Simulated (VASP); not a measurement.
Runs of VASP 6.6.1 on Al. The structure is that of space group Im-3m (No. 229), or close to it. The cells are those of the table. 

```csv
cell,gap on the mesh (eV),pressure (GPa)
"a = 2.793 Å, angles 108.9, 108.9, 110.5°, 1 atom",none,-2.9
"a = 2.683 Å, angles 110.6, 110.6, 107.3°, 1 atom",none,(b)
"a = 2.821 Å, angles 108.6, 108.6, 111.3°, 1 atom",none,-4.9
"a = 2.719 Å, angles 110.0, 110.0, 108.4°, 1 atom",none,3.8
"a = 2.830 Å, angles 108.4, 108.4, 111.6°, 1 atom",none,(a)
```

Alike in all rows: task single point; level r2SCAN; potentials or basis VASP PAW PBE potentials, release 64 (Al); no spin polarisation; k mesh 20 × 20 × 20; cutoff (eV) 520; smearing gaussian 0.15 eV.

Question: Fill in the values left out.

Answer: (a) -5.4; (b) 8.2.

Caveats: the PAW data sets were made with another functional, which shifts forces and pressure a little; the cell stands under pressure (at least some runs); the cell stands under tension (at least some runs).

A gap of «none» marks levels without a gap at the run's occupations.

Timing: 5 timed runs behind this (r2SCAN single point) took 2.2 to 3.2 min of wall time each (median 2.8 min), on one MPI rank of Intel Xeon 8481C. Launch command: `mpirun -np 1 vasp_std > vasp.out`. The hosts were shared with other jobs.
